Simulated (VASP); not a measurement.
The system is PdS2, a slab with vacuum.

```
Pd S
1.0
     3.50527    0.00000    0.00000
    -1.75263    3.03565    0.00000
     0.00000    0.00000   18.00000
Pd S
1 2
Direct
  0.00000 0.00000 0.50000
  0.33333 0.66667 0.56822
  0.66667 0.33333 0.43178
```

Base run:

| Quantity | Value |
| --- | --- |
| Program | VASP 6.6.1 |
| Functional | r2SCAN |
| Potentials or basis | VASP PAW PBE potentials, release 64 (Pd, S) |
| Cutoff | 440 eV |
| k mesh | 9 × 9 × 1 |
| Occupations | fermi-dirac, width 0.05 eV |
| Spin | no spin polarisation |

Its results: band gap on the k mesh 1.46 eV (least direct gap 1.60 eV); largest force 0.366 eV/Å.

Q: The run is repeated on the same cell with these changes: functional from r2SCAN to PBEsol; cutoff from 440 eV to 400 eV; further incar settings from ALGO = Normal; EDIFF = 1e-06; NBANDS = 18 to ALGO = Normal; EDIFF = 1e-06; NBANDS = 18; NELMDL = -8. What comes out?

A: Band gap on the k mesh 1.26 eV (least direct gap 1.40 eV); largest force 0.014 eV/Å.

Caveats: there is no dipole correction, which matters where the two faces differ; the PAW data sets were made with another functional, which shifts forces and pressure a little.

A k mesh can miss the band edges.

Wall time of the runs with 3 atoms in the input: PBEsol single point, 63 s; r2SCAN single point, 2.7 min. They ran on one MPI rank of Intel Xeon (Emerald Rapids). Launch command: `mpirun -np 1 vasp_std > vasp.out`. The times give a sense of scale, and aren't a controlled comparison. The hosts were shared, so the times are rough.
